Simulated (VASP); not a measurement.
# Ba (P6_3/mmc) in VASP: further runs

Runs on Ba. Level: revPBE. Tasks: single point.

Program: VASP 6.6.1. These are calculated values, not measurements. Logs are shortened: lines on timing, memory, paths and dates and some standing lists are left out, and cuts for length are marked.

### 1 The cell of the first run

It takes space group P6_3/mmc (No. 194, hexagonal). Conventional cell: a = 4.442 Å, b = 4.442 Å, c = 7.287 Å, α = 90.00°, β = 90.00°, γ = 120.00°. Within 5.8 Å of Ba (site symmetry -6m2) lie 12 Ba at 4.44 to 4.46 Å.

This isn't the form of Ba at room conditions, which is bcc.

### 2 Single point, revPBE (62.26 Å³/atom)

INCAR reads:

```
PREC = Accurate
ENCUT = 520
EDIFF = 1E-7
ISMEAR = -1
SIGMA = 0.1
LREAL = False
LASPH = True
NELM = 100
ALGO = Normal
ISIF = 2
LWAVE = False
LCHARG = True
GGA = RE
LELF = True
LVHAR = True
NBANDS = 17
```

KPOINTS reads:

```
regular mesh
0
Gamma
  9 9 5
```

POSCAR reads:

```
Ba
1.0
    4.4420173974      0.0000000000      0.0000000000
   -2.2210086987      3.8468999102      0.0000000000
    0.0000000000      0.0000000000      7.2873733937
Ba
2
Direct
    0.3333333333      0.6666666667      0.2500000000
    0.6666666667      0.3333333333      0.7500000000
```

Potentials or basis: VASP PAW PBE potentials, release 64 (Ba_sv).

Command:

```
$ cat potpaw_PBE.64/Ba_sv/POTCAR > POTCAR
$ mpirun -np 1 vasp_std > vasp.out
```

OUTCAR:

```text
PREC = Accurate
   ENCUT = 520
   EDIFF = 1E-7
   ISMEAR = -1
   LREAL = False
   LASPH = True
   NELM = 100
   ISIF = 2
   GGA = RE

 ion  position               nearest neighbor table
   1  0.333  0.667  0.250-   2 4.46   2 4.46   2 4.46   2 4.46   2 4.46   2 4.46
   2  0.667  0.333  0.750-   1 4.46   1 4.46   1 4.46   1 4.46   1 4.46   1 4.46

  LATTYP: Found a hexagonal cell.
 ALAT       =     4.4420173974
 C/A-ratio  =     1.6405548970

  Lattice vectors:

 A1 = (   4.4420173974,   0.0000000000,   0.0000000000)
 A2 = (  -2.2210086987,   3.8468999102,   0.0000000000)
 A3 = (   0.0000000000,   0.0000000000,   7.2873733937)

Analysis of symmetry for initial positions (statically):
=====================================================================
 Subroutine PRICEL returns:
 Original cell was already a primitive cell.

 Routine SETGRP: Setting up the symmetry group for a
 hexagonal supercell.

 Subroutine GETGRP returns: Found 24 space group operations
 (whereof 12 operations were pure point group operations)
 out of a pool of 24 trial point group operations.

The static configuration has the point symmetry D_3d.
 The point group associated with its full space group is D_6h.

Analysis of symmetry for dynamics (positions and initial velocities):
=====================================================================
 Subroutine PRICEL returns:
 Original cell was already a primitive cell.

 Routine SETGRP: Setting up the symmetry group for a
 hexagonal supercell.

 Subroutine GETGRP returns: Found 24 space group operations
 (whereof 12 operations were pure point group operations)
 out of a pool of 24 trial point group operations.

The dynamic configuration has the point symmetry D_3d.
 The point group associated with its full space group is D_6h.

 Subroutine INISYM returns: Found 24 space group operations
 (whereof 12 operations are pure point group operations),
 and found     1 'primitive' translations

----------------------------------------------------------------------------------------

                                     Primitive cell

  volume of cell :     124.5266

  direct lattice vectors                    reciprocal lattice vectors
     4.442017397  0.000000000  0.000000000     0.225122936  0.129974788  0.000000000
    -2.221008699  3.846899910  0.000000000     0.000000000  0.259949576  0.000000000
     0.000000000  0.000000000  7.287373394     0.000000000  0.000000000  0.137223653

  length of vectors
     4.442017397  4.442017397  7.287373394     0.259949576  0.259949576  0.137223653
[... 75 lines left out ...]
   ISPIN  =      1    spin polarized calculation?
   LNONCOLLINEAR =      F non collinear calculations
   LSORBIT =      F    spin-orbit coupling
   LASPH  =      T    aspherical Exc in radial PAW
   ENCUT  =  520.0 eV  38.22 Ry    6.18 a.u.   8.26  8.26 13.55*2*pi/ulx,y,z
   NELM   =    100;   NELMIN=  2; NELMDL= -5     # of ELM steps
   EDIFF  = 0.1E-06   stopping-criterion for ELM
   LREAL  =      F    real-space projection
   EDIFFG = 0.1E-05   stopping-criterion for IOM
   NSW    =      0    number of steps for IOM
   IBRION =     -1    ionic relax: 0-MD 1-quasi-New 2-CG
   NFREE  =      0    steps in history (QN), initial steepest desc. (CG)
   ISIF   =      2    stress and relaxation
   ISYM   =      2    0-nonsym 1-usesym 2-fastsym
   POTIM  = 0.5000    time-step for ionic-motion
   TEBEG  =    0.0;   TEEND  =   0.0 temperature during run
   PSTRESS=    0.0 pullay stress
   NELECT =      20.0000    total number of electrons
   NUPDOWN=      -1.0000    fix difference up-down
   EMIN   =  10.00;   EMAX   =-10.00  energy-range for DOS
   EFERMI =   0.00;   METHOD = LEGACY
   ISMEAR =    -1;   SIGMA  =   0.10  broadening in eV -4-tet -1-fermi 0-gaus
   EFERMI_NEDOS =   21; number of points for ismear=-14 and -15
   IALGO  =     38    algorithm
   IMIX   =      4    mixing-type and parameters
     AMIX     =   0.40;   BMIX     =  1.00
     AMIX_MAG =   1.60;   BMIX_MAG =  1.00
  volume/ion in A,a.u.               =      62.26       420.17
  Fermi-wavevector in a.u.,A,eV,Ry     =   0.889879  1.681627 10.774235  0.791884
  Thomas-Fermi vector in A             =   2.011497
   LORBIT       =      0    0 simple, 1 ext, 2 COOP (PROOUT), +10 PAW based schemes
   GGA     = RE    functional components
   LHFCALC =     F    Hartree Fock is set to
   AEXX    =    0.0000 exact exchange contribution
   IVDW    =     0    specifies the selected vdW correction
   LEPSILON=     F    determine dielectric tensor
   LRPA    =     F    only Hartree local field effects (RPA)
 non-spin polarized calculation
  energy-cutoff  :      520.00
  volume of cell :      124.53
 maximum number of plane-waves:      3370
 NGX is ok and might be reduce to    36

 number of electron      20.0000000 magnetization

 Free energy of the ion-electron system (eV)
  ---------------------------------------------------
  ext. energy  EPLUGINS =         0.00000000
  ---------------------------------------------------
  free energy    TOTEN  =        -3.43222143 eV

  energy without entropy =       -3.32167818  energy(sigma->0) =       -3.37694981

 E-fermi :   1.7926     XC(G=0):  -7.3625

 val. band max:        1.7826744403   @ k =   0.2222   0.1111   0.0000
 cond. band min:       1.8020901974   @ k =   0.2222   0.2222   0.0000
 fundamental gap:      0.0194157570
 Fermi energy:         1.7926111506

 k-point     1 :       0.0000    0.0000    0.0000
  band No.  band energies     occupation
      1     -27.0995      2.00000
      2     -27.0583      2.00000
      3     -12.5260      2.00000
      4     -12.1188      2.00000
      5     -12.1188      2.00000
      6     -12.0582      2.00000
[... 457 lines left out ...]
      4     -12.3875      2.00000
      5     -12.3875      2.00000
      6     -12.2859      2.00000
[... 9 lines left out ...]
     16       5.2842      0.00000
     17       5.8448      0.00000

 [... further k-points ...]
[... 5 lines left out ...]
  --------------------------------------------------------------------------------------
  -------------------------------------------------------------------------------------
  Total        0.6197695      0.6197695      0.6051165      0.0000000     -0.0000000     -0.0000000
  in kB        7.9740442      7.9740442      7.7855162      0.0000000     -0.0000000     -0.0000000
  external PRESSURE =       7.9112015 kB  Pullay stress =       0.0000000 kB

 VOLUME and BASIS-vectors are now :
 -----------------------------------------------------------------------------
  energy-cutoff  :      520.00
  volume of cell :      124.53
      direct lattice vectors                 reciprocal lattice vectors
     4.442017397  0.000000000  0.000000000     0.225122936  0.129974788  0.000000000
    -2.221008699  3.846899910  0.000000000     0.000000000  0.259949576  0.000000000
     0.000000000  0.000000000  7.287373394     0.000000000  0.000000000  0.137223653

 POSITION                                       TOTAL-FORCE (eV/Angst)
 -----------------------------------------------------------------------------------
     -0.00000      2.56460      1.82184        -0.000000      0.000000      0.000000
      2.22101      1.28230      5.46553         0.000000     -0.000000      0.000000
 -----------------------------------------------------------------------------------
    total drift:                               -0.000000      0.000000     -0.000000

  FREE ENERGIE OF THE ION-ELECTRON SYSTEM (eV)
  ---------------------------------------------------
  free  energy   TOTEN  =        -3.4322214266 eV

  energy  without entropy=       -3.3216781844  energy(sigma->0) =       -3.37694981
```

stdout:

```text
POSCAR found type information on POSCAR Ba
 POSCAR found :  1 types and       2 ions
 scaLAPACK will be used
 -----------------------------------------------------------------------------
|                                                                             |
|                                                                             |
|     You enforced a specific xc type in the INCAR file but a different       |
|     I HOPE YOU KNOW WHAT YOU ARE DOING!                                     |
|                                                                             |
 -----------------------------------------------------------------------------

 LDA part: xc-table for (Slater+PW92), standard interpolation
 POSCAR, INCAR and KPOINTS ok, starting setup
 FFT: planning ... GRIDC
 FFT: planning ... GRID_SOFT
 FFT: planning ... GRID
 WAVECAR not read
 entering main loop
```

Run time: 94 s. Hardware: 1 thread of Oxide Virtual Turin-like, shared host; peak memory 0.23 GiB.

What came out:

```
Free energy            : -3.4322 eV
Pressure               : 0.8 GPa
Band gap on the k mesh : zero (bands 10 and 11 overlap by 0.33 eV)
```

Caveat: the PAW data sets were made with another functional, which shifts forces and pressure a little; spin-orbit coupling is left out, which moves the levels of the heavy elements.

### 3 Single point, revPBE (64.97 Å³/atom)

This run uses another cell than the first one, of 64.97 Å³/atom.

INCAR reads:

```
SYSTEM = Ba
  PREC = Accurate
  ENCUT = 520
  EDIFF = 1E-6
  ISMEAR = -1
  SIGMA = 0.1
  LREAL = .False.
  LASPH = .True.
  NELM = 100
  ALGO = Normal
  ISIF = 2
  LWAVE = .False.
  LCHARG = .False.
  GGA = RE
  NBANDS = 17
```

KPOINTS reads:

```
regular mesh
0
Gamma
  9 9 5
  0 0 0
```

POSCAR reads:

```
Ba
1.0
    4.5054833633      0.0000000000      0.0000000000
   -2.2527416817      3.9018630490      0.0000000000
    0.0000000000      0.0000000000      7.3914927950
Ba
2
Direct
    0.3333333333      0.6666666667      0.2500000000
    0.6666666667      0.3333333333      0.7500000000
```

Potentials or basis: VASP PAW PBE potentials, release 64 (Ba_sv).

Command:

```
$ cat potpaw_PBE.64/Ba_sv/POTCAR > POTCAR
$ mpirun -np 1 vasp_std > vasp.out
```

It took 63 s on 1 thread of Oxide Virtual Turin-like, shared host; peak memory 0.22 GiB.

It converged, with:

```
Free energy            : -3.4524 eV
Pressure               : 0.4 GPa
Band gap on the k mesh : zero (bands 10 and 11 overlap by 0.30 eV)
```

Levels at points of the mesh, in eV from the Fermi level:
```
           k point  band 7  band 8  band 9  band 10  band 11  band 12  band 13  band 14
(0.00, 0.00, 0.00)  -13.95  -13.95   -2.75    -0.94     0.94     1.72     1.75     1.75
```

Caveat: the PAW data sets were made with another functional, which shifts forces and pressure a little; spin-orbit coupling is left out, which moves the levels of the heavy elements.

The gap in the log of VASP goes by the Fermi energy; the results here count the filled bands.